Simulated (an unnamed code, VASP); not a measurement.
## One calculation of BaTiO3, two programs

File INCAR:

```
SYSTEM = BaTiO3
PREC = Accurate ; ENCUT = 520
EDIFF = 1E-6 ; ISMEAR = -1
SIGMA = 0.02 ; LREAL = .FALSE.
LASPH = .TRUE. ; NELM = 60
ALGO = Normal ; ISIF = 2
LWAVE = .FALSE. ; LCHARG = .FALSE.
GGA = PE ; IBRION = 2
NSW = 80 ; EDIFFG = -0.02
```

The input KPOINTS:

```
regular mesh
0
G
  8 8 8
  0 0 0
```

POSCAR

```
BaTiO3
1.0
    2.8276671207      1.6325543733      2.3409093328
   -2.8276671207      1.6325543733      2.3409093328
    0.0000000000     -3.2651087466      2.3409093328
Ba Ti O
1 1 3
Direct
   -0.0019543295     -0.0019543295     -0.0019543295
    0.4863644942      0.4863644942      0.4863644942
    0.5100996181      0.5100996181      0.0166905991
    0.0166905991      0.5100996181      0.5100996181
    0.5100996181      0.0166905991      0.5100996181
```

Input for the unnamed code:

```yaml
crystal:
  lattice:
    - [2.8276671207, 1.6325543733, 2.3409093328]
    - [-2.8276671207, 1.6325543733, 2.3409093328]
    - [0.0, -3.2651087466, 2.3409093328]
  atoms:
    - { symbol: Ba, position: [-0.0019543295, -0.0019543295, -0.0019543295] }
    - { symbol: Ti, position: [0.4863644942, 0.4863644942, 0.4863644942] }
    - { symbol: O, position: [0.5100996181, 0.5100996181, 0.0166905991] }
    - { symbol: O, position: [0.0166905991, 0.5100996181, 0.5100996181] }
    - { symbol: O, position: [0.5100996181, 0.0166905991, 0.5100996181] }
kpoints:
  mp_grid: { grid: [8, 8, 8] }
scf:
  occupations: { method: fermi_dirac, width: 0.02 }
hamiltonian:
  xc: pbe
  pseudopotentials: { kind: paw }
output:
  forces: true
  stress: true
  populations: true
  efg:
    quadrupole_moments_barn: { Ba: 0.236, Ti: 0.247, O: -0.02558 }
    contact_densities: true
relax:
  f_tol: 0.02
  max_steps: 60
```

Change from the starting cell: z stretched by +1 %, ions relaxed.

Alike in both runs: task relaxation of the atoms; functional PBE; k mesh 8 × 8 × 8; occupations fermi-dirac, width 0.02 eV; no spin polarisation.

```csv
,VASP,unnamed code
version,VASP 6.6.1,unnamed code
potentials or method,"VASP PAW PBE potentials, release 64 (Ba_sv, Ti_sv, O)","plane-wave PAW, scalar-relativistic"
plane-wave cutoff (eV),520,420
valence electrons in the cell,40,40
```

```csv
,VASP,unnamed code,unnamed code less VASP
"gap on the k mesh at the Fermi level, each at its own relaxed structure (eV)",2.33,2.46,+0.136
```

The unnamed code's warnings: stress scf threshold loose.

Neither program's run includes spin-orbit coupling.

Cost of the runs:

- unnamed code: 29 s of wall time on 1 thread of an Intel Xeon Platinum 8488C (Sapphire Rapids), started by `dft run input.yaml --threads 1 --pin off --max-ram 3072MiB --backend cpu --events-out ev --progress --plain --runs-dir out`.

Each run was timed once on a host shared with other jobs, which can slow it. The unnamed code's time covers its whole relaxation, of 4 steps. The unnamed code was a development build.
